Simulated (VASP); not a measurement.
Wanted: the native input for a VASP 6.6.1 run.

```
Task                   : single point
Functional             : PBE
Potentials or basis    : VASP PAW PBE potentials, release 64 (Ca_sv, S)
Cutoff                 : 500 eV
k mesh                 : 7 × 7 × 7
Occupations            : methfessel-paxton, width 0.05 eV
Spin                   : no spin polarisation
Dipole correction      : no
Further INCAR settings : ALGO = Normal; EDIFF = 1e-06; NBANDS = 15
```

The structure of CaS lies in POSCAR:

```
CaS
1.0
    0.0000000000      2.8430000000      2.8430000000
    2.8430000000      0.0000000000      2.8430000000
    2.8430000000      2.8430000000      0.0000000000
Ca S
1 1
Direct
    0.0000000000      0.0000000000      0.0000000000
    0.5000000000      0.5000000000      0.5000000000
```

These files were run (other wordings do the same):

INCAR

```
SYSTEM = CaS
ALGO = Normal
EDIFF = 1E-6
ENCUT = 500
GGA = PE
GGA_COMPAT = .False.
ISIF = 2
ISMEAR = 1
LASPH = .True.
LCHARG = .True.
LELF = .True.
LREAL = .False.
LVHAR = .True.
LWAVE = .False.
NBANDS = 15
NELM = 120
PREC = Accurate
SIGMA = 0.05
```

KPOINTS

```
k-points
0
Gamma
  7 7 7
  0 0 0
```

Potentials or basis: VASP PAW PBE potentials, release 64 (Ca_sv, S).

Launch:

```sh
$ cat potpaw_PBE.64/Ca_sv/POTCAR potpaw_PBE.64/S/POTCAR > POTCAR
$ mpirun -np 1 vasp_std > vasp.out
```

Results of the run:

```
Pressure               : 1.0 GPa
Band gap on the k mesh : 2.41 eV (least direct gap 3.20 eV)
```

Caveat: an odd mesh through Γ misses points on the zone boundary, where band edges can lie.

It took 32 s on 1 thread of Intel Xeon 8259CL, with other jobs on the host, peak memory 0.17 GiB.
